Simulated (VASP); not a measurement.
# BeZn2Se3 (P-62m) in VASP: single point with PBE

Aim: the single point of BeZn2Se3 with PBE.

Everything below comes from runs of VASP 6.6.1. Logs are shortened: lines on timing, memory, paths and dates and some standing lists are left out, and cuts for length are marked.

## Step 1: The cell of the first run

It takes space group P-62m (No. 189, hexagonal). The conventional cell has a = 4.745 Å, b = 4.745 Å, c = 6.342 Å, α = 90.00°, β = 90.00°, γ = 120.00°. Be (site symmetry -62m) has 6 Zn at 2.74 Å and 6 Se at 3.63 Å within 3.7 Å. Zn (site symmetry -6) has 3 Zn at 2.74 Å and 3 Be at 2.74 Å and 6 Se at 3.51 Å within 3.6 Å. Se (site symmetry m2m) has 6 Se at 2.59 to 3.07 Å and 4 Zn at 3.51 Å and 2 Be at 3.63 Å within 3.7 Å.

The cell was generated, and may not be a known phase.

## Step 2: Single point, PBE

The input, INCAR:

```
ALGO = Normal
EDIFF = 1E-6
ENCUT = 600
GGA = PE
GGA_COMPAT = F
ISIF = 2
ISMEAR = 0
LASPH = T
LCHARG = F
LREAL = F
LWAVE = F
NBANDS = 31
NELM = 120
PREC = Accurate
SIGMA = 0.15
```

The input, KPOINTS:

```
k-points
0
Gamma
  3 3 2
```

The input, POSCAR:

```
BeZn2Se3
1.0
    4.7445908804     -0.0000000030      0.0000000000
   -2.3722954376      4.1089362344      0.0000000000
    0.0000000000      0.0000000000      6.3422173645
Be Zn Se
1 2 3
Direct
    0.0000000000      0.0000000000      0.0000000000
    0.3333333333      0.6666666667      0.0000000000
    0.6666666667      0.3333333333      0.0000000000
    0.3739095123      0.0000000000      0.5000000000
    0.0000000000      0.3739095123      0.5000000000
    0.6260904877      0.6260904877      0.5000000000
```

Potentials or basis: VASP PAW PBE potentials, release 64 (Be, Zn, Se).

On the command line:

```
> cat potpaw_PBE.64/Be/POTCAR potpaw_PBE.64/Zn/POTCAR potpaw_PBE.64/Se/POTCAR > POTCAR
> mpirun -np 1 vasp_std > vasp.out
```

OUTCAR:

```text
EDIFF = 1E-6
   ENCUT = 600
   GGA = PE
   ISIF = 2
   ISMEAR = 0
   LASPH = T
   LREAL = F
   NELM = 120
   PREC = Accurate

 ion  position               nearest neighbor table
   1  0.000  0.000  0.000-
   2  0.333  0.667  0.000-   3 2.74   3 2.74   3 2.74
   3  0.667  0.333  0.000-   2 2.74   2 2.74   2 2.74
   4  0.374  0.000  0.500-   6 2.59   5 2.59   6 2.59   5 2.59
   5  0.000  0.374  0.500-   4 2.59   4 2.59   6 2.59   6 2.59
   6  0.626  0.626  0.500-   4 2.59   4 2.59   5 2.59   5 2.59

  LATTYP: Found a hexagonal cell.
 ALAT       =     4.7445908804
 C/A-ratio  =     1.3367258683

  Lattice vectors:

 A1 = (   4.7445908804,  -0.0000000030,   0.0000000000)
 A2 = (  -2.3722954376,   4.1089362344,   0.0000000000)
 A3 = (   0.0000000000,   0.0000000000,   6.3422173645)

Analysis of symmetry for initial positions (statically):
=====================================================================
 Subroutine PRICEL returns:
 Original cell was already a primitive cell.

 Routine SETGRP: Setting up the symmetry group for a
 hexagonal supercell.

 Subroutine GETGRP returns: Found 12 space group operations
 (whereof 12 operations were pure point group operations)
 out of a pool of 24 trial point group operations.

The static configuration has the point symmetry D_3h.

Analysis of symmetry for dynamics (positions and initial velocities):
=====================================================================
 Subroutine PRICEL returns:
 Original cell was already a primitive cell.

 Routine SETGRP: Setting up the symmetry group for a
 hexagonal supercell.

 Subroutine GETGRP returns: Found 12 space group operations
 (whereof 12 operations were pure point group operations)
 out of a pool of 24 trial point group operations.

The dynamic configuration has the point symmetry D_3h.

 Subroutine INISYM returns: Found 12 space group operations
 (whereof 12 operations are pure point group operations),
 and found     1 'primitive' translations

----------------------------------------------------------------------------------------

                                     Primitive cell

  volume of cell :     123.6429

  direct lattice vectors                    reciprocal lattice vectors
     4.744590880 -0.000000003  0.000000000     0.210766329  0.121685996  0.000000000
    -2.372295438  4.108936234  0.000000000     0.000000000  0.243371993  0.000000000
     0.000000000  0.000000000  6.342217364     0.000000000  0.000000000  0.157673562

  length of vectors
     4.744590880  4.744590880  6.342217364     0.243371993  0.243371993  0.157673562

  position of ions in fractional coordinates (direct lattice)
     0.000000000  0.000000000  0.000000000
     0.333333333  0.666666667  0.000000000
     0.666666667  0.333333333  0.000000000
     0.373909512  0.000000000  0.500000000
     1.000000000  0.373909512  0.500000000
     0.626090488  0.626090488  0.500000000

  ion indices of the primitive-cell ions
   primitive index   ion index
                 1           1
                 2           2
                 3           3
                 4           4
                 5           5
                 6           6

----------------------------------------------------------------------------------------

 KPOINTS: k-points

Automatic generation of k-mesh.
 Grid dimensions read from file:
 generate k-points for:    3    3    2

 Generating k-lattice:

  Cartesian coordinates                     Fractional coordinates (reciprocal lattice)
     0.070255443  0.040561999  0.000000000     0.333333333  0.000000000  0.000000000
     0.000000000  0.081123998  0.000000000     0.000000000  0.333333333  0.000000000
     0.000000000  0.000000000  0.078836781     0.000000000  0.000000000  0.500000000

  Length of vectors
     0.081123998  0.081123998  0.078836781

  Shift w.r.t. Gamma in fractional coordinates (k-lattice)
     0.000000000  0.000000000  0.000000000

 Subroutine IBZKPT returns following result:
 ===========================================

 Found      6 irreducible k-points:

 Following reciprocal coordinates:
            Coordinates               Weight
  0.000000  0.000000  0.000000      1.000000
  0.333333  0.000000  0.000000      6.000000
  0.333333  0.333333  0.000000      2.000000
  0.000000  0.000000  0.500000      1.000000
  0.333333  0.000000  0.500000      6.000000
  0.333333  0.333333  0.500000      2.000000
   k-points           NKPTS =      6   k-points in BZ     NKDIM =      6   number of bands    NBANDS=     31
   number of dos      NEDOS =    301   number of ions     NIONS =      6
   total plane-waves  NPLWV =  86400
   dimension x,y,z NGX =    40 NGY =   40 NGZ =   54
   dimension x,y,z NGXF=    80 NGYF=   80 NGZF=  108
   ions per type =               1   2   3
   NGX,Y,Z   is equivalent  to a cutoff of  14.02, 14.02, 14.15 a.u.
   NGXF,Y,Z  is equivalent  to a cutoff of  28.03, 28.03, 28.31 a.u.
 SYSTEM =  unknown system
   PREC   = accura    normal or accurate (medium, high low for compatibility)
   ISTART =      0    job   : 0-new  1-cont  2-samecut
   ICHARG =      2    charge: 1-file 2-atom 10-const
   ISPIN  =      1    spin polarized calculation?
   LNONCOLLINEAR =      F non collinear calculations
   LSORBIT =      F    spin-orbit coupling
   LASPH  =      T    aspherical Exc in radial PAW
   ENCUT  =  600.0 eV  44.10 Ry    6.64 a.u.   9.48  9.48 12.67*2*pi/ulx,y,z
   NELM   =    120;   NELMIN=  2; NELMDL= -5     # of ELM steps
   EDIFF  = 0.1E-05   stopping-criterion for ELM
   LREAL  =      F    real-space projection
   EDIFFG = 0.1E-04   stopping-criterion for IOM
   NSW    =      0    number of steps for IOM
   IBRION =     -1    ionic relax: 0-MD 1-quasi-New 2-CG
   NFREE  =      0    steps in history (QN), initial steepest desc. (CG)
   ISIF   =      2    stress and relaxation
   ISYM   =      2    0-nonsym 1-usesym 2-fastsym
   POTIM  = 0.5000    time-step for ionic-motion
   TEBEG  =    0.0;   TEEND  =   0.0 temperature during run
   PSTRESS=    0.0 pullay stress
   NELECT =      44.0000    total number of electrons
   NUPDOWN=      -1.0000    fix difference up-down
   EMIN   =  10.00;   EMAX   =-10.00  energy-range for DOS
   EFERMI =   0.00;   METHOD = LEGACY
   ISMEAR =     0;   SIGMA  =   0.15  broadening in eV -4-tet -1-fermi 0-gaus
   EFERMI_NEDOS =   21; number of points for ismear=-14 and -15
   IALGO  =     38    algorithm
   IMIX   =      4    mixing-type and parameters
     AMIX     =   0.40;   BMIX     =  1.00
     AMIX_MAG =   1.60;   BMIX_MAG =  1.00
  volume/ion in A,a.u.               =      20.61       139.06
  Fermi-wavevector in a.u.,A,eV,Ry     =   1.160119  2.192307 18.311763  1.345877
  Thomas-Fermi vector in A             =   2.296705
   LORBIT       =      0    0 simple, 1 ext, 2 COOP (PROOUT), +10 PAW based schemes
   GGA     = PE    functional components
   LHFCALC =     F    Hartree Fock is set to
   AEXX    =    0.0000 exact exchange contribution
   IVDW    =     0    specifies the selected vdW correction
   LEPSILON=     F    determine dielectric tensor
   LRPA    =     F    only Hartree local field effects (RPA)
 non-spin polarized calculation
 Gauss-broadening in eV      SIGMA  =   0.15
  energy-cutoff  :      600.00
  volume of cell :      123.64
 maximum number of plane-waves:      4190
 NGX is ok and might be reduce to    40

 number of electron      44.0000016 magnetization

 Free energy of the ion-electron system (eV)
  ---------------------------------------------------
  ext. energy  EPLUGINS =         0.00000000
  ---------------------------------------------------
  free energy    TOTEN  =       -13.03384734 eV

  energy without entropy =      -12.97491177  energy(sigma->0) =      -13.00437955

 E-fermi :   3.2124     XC(G=0):  -9.7251

 val. band max:        3.1906661381   @ k =   0.3333   0.0000   0.0000
 cond. band min:       3.4685416099   @ k =   0.3333   0.0000   0.5000
 fundamental gap:      0.2778754718
 Fermi energy:         3.2123789422

 k-point     1 :       0.0000    0.0000    0.0000
  band No.  band energies     occupation
      1     -13.3301      2.00000
      2      -7.7054      2.00000
      3      -7.7054      2.00000
      4      -4.3093      2.00000
      5      -3.8791      2.00000
      6      -3.8791      2.00000
[... 23 lines left out ...]
     30       8.6537      0.00000
     31       8.8140      0.00000

 k-point     2 :       0.3333    0.0000    0.0000
  band No.  band energies     occupation
      1     -12.5016      2.00000
      2      -9.8587      2.00000
      3      -8.3179      2.00000
      4      -4.1052      2.00000
      5      -4.0464      2.00000
      6      -4.0071      2.00000
[... 23 lines left out ...]
     30       8.8404      0.00000
     31       9.2277      0.00000

 k-point     3 :       0.3333    0.3333    0.0000
  band No.  band energies     occupation
      1     -11.1755      2.00000
      2     -11.1755      2.00000
      3      -9.4124      2.00000
      4      -4.1725      2.00000
      5      -3.9801      2.00000
      6      -3.9801      2.00000
[... 23 lines left out ...]
     30       8.3713      0.00000
     31       8.9955      0.00000

 k-point     4 :       0.0000    0.0000    0.5000
  band No.  band energies     occupation
      1     -13.3225      2.00000
      2      -7.7058      2.00000
      3      -7.7058      2.00000
      4      -4.4329      2.00000
      5      -3.8664      2.00000
      6      -3.8664      2.00000
[... 23 lines left out ...]
     30       8.8156      0.00000
     31       9.3206      0.00000

 k-point     5 :       0.3333    0.0000    0.5000
  band No.  band energies     occupation
      1     -12.4943      2.00000
      2      -9.8535      2.00000
      3      -8.3170      2.00000
      4      -4.1070      2.00000
      5      -4.0352      2.00000
      6      -4.0067      2.00000
[... 23 lines left out ...]
     30       8.8708      0.00000
     31       9.0161      0.00000

 k-point     6 :       0.3333    0.3333    0.5000
  band No.  band energies     occupation
      1     -11.1688      2.00000
      2     -11.1688      2.00000
      3      -9.4095      2.00000
      4      -4.1748      2.00000
      5      -3.9797      2.00000
      6      -3.9797      2.00000
[... 23 lines left out ...]
     30       7.5846      0.00000
     31       8.4250      0.00000

------------------------ aborting loop because EDIFF is reached ----------------------------------------

  FORCE on cell =-STRESS in cart. coord.  units (eV):
  Direction    XX          YY          ZZ          XY          YZ          ZX
  --------------------------------------------------------------------------------------
  -------------------------------------------------------------------------------------
  Total        0.1188374      0.1188374      0.1176113      0.0000000      0.0000000      0.0000000
  in kB        1.5399067      1.5399067      1.5240195      0.0000000      0.0000000      0.0000000
  external PRESSURE =       1.5346110 kB  Pullay stress =       0.0000000 kB

 VOLUME and BASIS-vectors are now :
 -----------------------------------------------------------------------------
  energy-cutoff  :      600.00
  volume of cell :      123.64
      direct lattice vectors                 reciprocal lattice vectors
     4.744590880 -0.000000003  0.000000000     0.210766329  0.121685996  0.000000000
    -2.372295438  4.108936234  0.000000000     0.000000000  0.243371993  0.000000000
     0.000000000  0.000000000  6.342217364     0.000000000  0.000000000  0.157673562

 POSITION                                       TOTAL-FORCE (eV/Angst)
 -----------------------------------------------------------------------------------
      0.00000      0.00000      0.00000         0.000000     -0.000000      0.000000
      0.00000      2.73929      0.00000         0.000000     -0.000000      0.000000
      2.37230      1.36965      0.00000         0.000000     -0.000000      0.000000
      1.77405     -0.00000      3.17111        -0.021382      0.000000     -0.000000
     -0.88702      1.53637      3.17111         0.010691     -0.018517      0.000000
      1.48527      2.57257      3.17111         0.010691      0.018517     -0.000000
 -----------------------------------------------------------------------------------
    total drift:                               -0.000000     -0.000000     -0.000000

  FREE ENERGIE OF THE ION-ELECTRON SYSTEM (eV)
  ---------------------------------------------------
  free  energy   TOTEN  =       -13.0338473405 eV

  energy  without entropy=      -12.9749117688  energy(sigma->0) =      -13.00437955
```

It took 49 s on 1 thread of Intel Xeon 8481C, shared host; peak memory 0.28 GiB.

What came out:

* Free energy: -13.0338 eV
* Pressure: 0.2 GPa
* Largest force: 0.021 eV/Å
* Band gap on the k mesh: zero (bands 22 and 23 overlap by 1.67 eV)

Forces in eV/Å, atoms in the order of the input:
```
Be   0.000  0.000  0.000
Zn   0.000  0.000  0.000
Zn   0.000  0.000  0.000
Se  -0.021  0.000  0.000
Se   0.011 -0.019  0.000
Se   0.011  0.019  0.000
```

Caveat: the k points lie up to 0.51 Å⁻¹ apart, too coarse for converged energies and pressures of a metal.

The gap in the log of VASP goes by the Fermi energy; the results here count the filled bands.